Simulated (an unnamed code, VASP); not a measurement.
# SnO2 in VASP and in the unnamed code

INCAR

```
SYSTEM = SnO2
PREC     = Accurate       ! precision mode
ENCUT    = 520            ! plane-wave cutoff, eV
EDIFF    = 1E-6           ! SCF threshold, eV
ISMEAR   = 0              ! smearing method
SIGMA    = 0.05           ! smearing width, eV
LREAL    = .FALSE.        ! projectors in reciprocal space
LASPH    = .TRUE.         ! aspherical terms in the spheres
NELM     = 80             ! most SCF steps
ALGO     = Normal         ! electronic algorithm
ISIF     = 2              ! what is computed and relaxed
LWAVE    = .FALSE.        ! write WAVECAR
LCHARG   = .FALSE.        ! write CHGCAR
GGA      = PE             ! functional
NBANDS   = 64             ! bands
```

Contents of KPOINTS:

```
Automatic mesh
0
G
  6 8 3
  0 0 0
```

The input POSCAR:

```
SnO2
1.0
    0.0000000000     -4.8277049970      0.0000000000
    0.0000000000      0.0000000000     -3.2379909379
   10.4054099939      0.0000000000      0.0000000000
Sn O
4 8
Direct
    1.0000000000      0.0000000000      0.6510765483
    1.0000000000      0.0000000000      0.1871154934
    0.5000000000      0.5000000000      0.8830570757
    0.5000000000      0.5000000000      0.4190960208
    0.6933949136      0.0000000000      0.7933293676
    0.6933949136      0.0000000000      0.3293683127
    0.1933949136      0.5000000000      0.7408042564
    0.1933949136      0.5000000000      0.2768432015
    0.3066050864      0.0000000000      0.0448626741
    0.3066050864      0.0000000000      0.5088237290
    0.8066050864      0.5000000000      0.0973877853
    0.8066050864      0.5000000000      0.5613488402
```

Input for the unnamed code:

```yaml
crystal:
  lattice:
    - [0.0, -4.827704997, 0.0]
    - [0.0, 0.0, -3.2379909379]
    - [10.4054099939, 0.0, 0.0]
  atoms:
    - { symbol: Sn, position: [1.0, 0.0, 0.6510765483] }
    - { symbol: Sn, position: [1.0, 0.0, 0.1871154934] }
    - { symbol: Sn, position: [0.5, 0.5, 0.8830570757] }
    - { symbol: Sn, position: [0.5, 0.5, 0.4190960208] }
    - { symbol: O, position: [0.6933949136, 0.0, 0.7933293676] }
    - { symbol: O, position: [0.6933949136, 0.0, 0.3293683127] }
    - { symbol: O, position: [0.1933949136, 0.5, 0.7408042564] }
    - { symbol: O, position: [0.1933949136, 0.5, 0.2768432015] }
    - { symbol: O, position: [0.3066050864, 0.0, 0.0448626741] }
    - { symbol: O, position: [0.3066050864, 0.0, 0.508823729] }
    - { symbol: O, position: [0.8066050864, 0.5, 0.0973877853] }
    - { symbol: O, position: [0.8066050864, 0.5, 0.5613488402] }
basis:
  ecutwfc: 420
kpoints:
  mp_grid: { grid: [6, 8, 3] }
hamiltonian:
  xc: pbe
scf:
  occupations: { method: gaussian, width: 0.05 }
output:
  forces: true
  stress: true
  eigenvalues: true
```

Alike in both runs: task single point; functional PBE; k mesh 6 × 8 × 3; occupations gaussian, width 0.05 eV; no spin polarisation.

```csv
,VASP,unnamed code
version,VASP 6.6.1,unnamed code
potentials or method,"VASP PAW PBE potentials, release 64 (Sn_d, O)","scalar-relativistic, plane waves, PAW"
plane-wave cutoff (eV),520,420
valence electrons in the cell,104,104
```

```csv
,VASP,unnamed code,unnamed code less VASP
gap on the k mesh at the Fermi level (eV),0.02,0.03,+0.003
least direct gap on the mesh (eV),0.04,0.03,-0.002
pressure (GPa),-3.2,-3.7,-0.50
"traceless stress, the component that is largest in VASP (GPa)",-5.76,-5.69,+0.079
rms of the force components (eV/Å),1.067,1.058,-0.0097
```

Atom by atom the forces differ by 0.020 eV/Å (rms over components).

Run times:

- unnamed code: 9.2 s of wall time on 2 threads of an AMD EPYC 9R45 (Zen 5), started by `dft run input.yaml --threads 2 --pin off --max-ram 5120MiB --backend cpu --events-out ev --progress --plain --runs-dir out`.

Each time is that of a single run on a shared host, so it is rough. A time includes anything else that the run computed. The unnamed code was a development build.
